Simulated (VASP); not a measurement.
Wanted: the native input for a VASP 6.6.1 run.

* Task: single point
* Functional: RPBE
* Potentials or basis: VASP PAW PBE potentials, release 64 (Al, O, H)
* Cutoff: 520 eV
* k mesh: 1 × 1 × 1
* Occupations: gaussian, width 0.03 eV
* Spin: no spin polarisation
* Dipole correction: no
* Further INCAR settings: LREAL = Auto; ALGO = Normal; EDIFF = 1e-06; NBANDS = 185; NELMDL = -8

The structure of Al24H2O37 lies in POSCAR:

```
Al24H2O37
1.0
    9.5180000000      0.0000000000      0.0000000000
   -4.7590000000      8.2428300000      0.0000000000
    0.0000000000      0.0000000000     21.5063460000
Al O H
24 37 2
Direct
    0.0000000000      0.0000000000      0.2169200000
    0.3349935500      0.1665735700      0.3034391000
   -0.0016788400     -0.0009983300      0.3583391400
    0.3333330000      0.1666670000      0.1162450000
    0.1666670000      0.3333330000      0.1941760000
    0.1672954400      0.3351053300      0.3160812500
    0.0000000000      0.5000000000      0.2169200000
    0.3346638500      0.6654920500      0.3052022600
   -0.0002915500      0.5002310700      0.3605929500
    0.3333330000      0.6666670000      0.1162450000
    0.1666670000      0.8333330000      0.1941760000
    0.1664797000      0.8331873200      0.3175781400
    0.5000000000      0.0000000000      0.2169200000
    0.8326971900      0.1671466600      0.3055756700
    0.5005547800      0.0002657300      0.3619621700
    0.8333330000      0.1666670000      0.1162450000
    0.6666670000      0.3333330000      0.1941760000
    0.6648005600      0.3345920300      0.3172033400
    0.5000000000      0.5000000000      0.2169200000
    0.8302421800      0.6654105800      0.3048144900
    0.5077688000      0.5086278700      0.3809383900
    0.8333330000      0.6666670000      0.1162450000
    0.6666670000      0.8333330000      0.1941760000
    0.6653770400      0.8314850000      0.3168081200
    0.1531200000      0.0000000000      0.1552100000
    0.0000000000      0.1531200000      0.1552100000
    0.3468800000      0.3468800000      0.1552100000
    0.4939086100      0.1751676400      0.3587083300
    0.3281055700      0.3227763400      0.3581146600
    0.1808955100      0.0071244500      0.3582536400
    0.0103930600      0.3351070300      0.2585672300
    0.1653554100      0.1763682300      0.2583911400
    0.3211227500      0.4871147300      0.2574838900
    0.1531200000      0.5000000000      0.1552100000
    0.0000000000      0.6531200000      0.1552100000
    0.3468800000      0.8468800000      0.1552100000
    0.4953024000      0.6741123600      0.3580696900
    0.3249099000      0.8196372500      0.3588978500
    0.1806044500      0.5042320900      0.3597418700
    0.0109705500      0.8356428800      0.2586929700
    0.1646217000      0.6754479900      0.2587654500
    0.3230908700      0.9878070900      0.2579467300
    0.6531200000      0.0000000000      0.1552100000
    0.5000000000      0.1531200000      0.1552100000
    0.8468800000      0.3468800000      0.1552100000
    0.9975974100      0.1772280900      0.3589698700
    0.8234362500      0.3200388600      0.3587526200
    0.6806649700      0.0044890600      0.3589034900
    0.5110893200      0.3329825400      0.2570457300
    0.6647574400      0.1757500300      0.2584363100
    0.8236161800      0.4889235900      0.2582154400
    0.6531200000      0.5000000000      0.1552100000
    0.5000000000      0.6531200000      0.1552100000
    0.8468800000      0.8468800000      0.1552100000
    0.9942443100      0.6755753600      0.3587755200
    0.8227975800      0.8182578100      0.3590570600
    0.6778178100      0.5055110300      0.3578499300
    0.5112293800      0.8351275500      0.2581998100
    0.6666122000      0.6791740700      0.2566353000
    0.8257683500      0.9903411400      0.2590500000
    0.4141194100      0.4202763000      0.4583373100
    0.3296802800      0.3280093100      0.4182664200
    0.3560427400      0.4708033600      0.4757325300
```

One way to write it, as run:

INCAR

```
SYSTEM = Al24H2O37
ALGO = Normal
EDIFF = 1E-6
ENCUT = 520
GGA = RP
GGA_COMPAT = .FALSE.
ISIF = 2
ISMEAR = 0
LASPH = .TRUE.
LCHARG = .TRUE.
LELF = .TRUE.
LREAL = Auto
LVHAR = .TRUE.
LWAVE = .FALSE.
NBANDS = 185
NELM = 120
NELMDL = -8
PREC = Accurate
SIGMA = 0.03
```

KPOINTS

```
k-points
0
G
  1 1 1
  0 0 0
```

Potentials or basis: VASP PAW PBE potentials, release 64 (Al, O, H).

Run with:

```console
$ cat potpaw_PBE.64/Al/POTCAR potpaw_PBE.64/O/POTCAR potpaw_PBE.64/H/POTCAR > POTCAR
$ mpirun -np 1 vasp_gam > vasp.out
```

It gave:

```yaml
Largest_force: 6.307 eV/Å
```

Caveat: the k points lie up to 0.76 Å⁻¹ apart; there is no dipole correction, which matters where the two faces differ; the PAW data sets were made with another functional, which shifts forces and pressure a little.

It took 22 min on 1 thread of Oxide Virtual Turin-like Processor, on a shared host, peak memory 1.4 GiB.
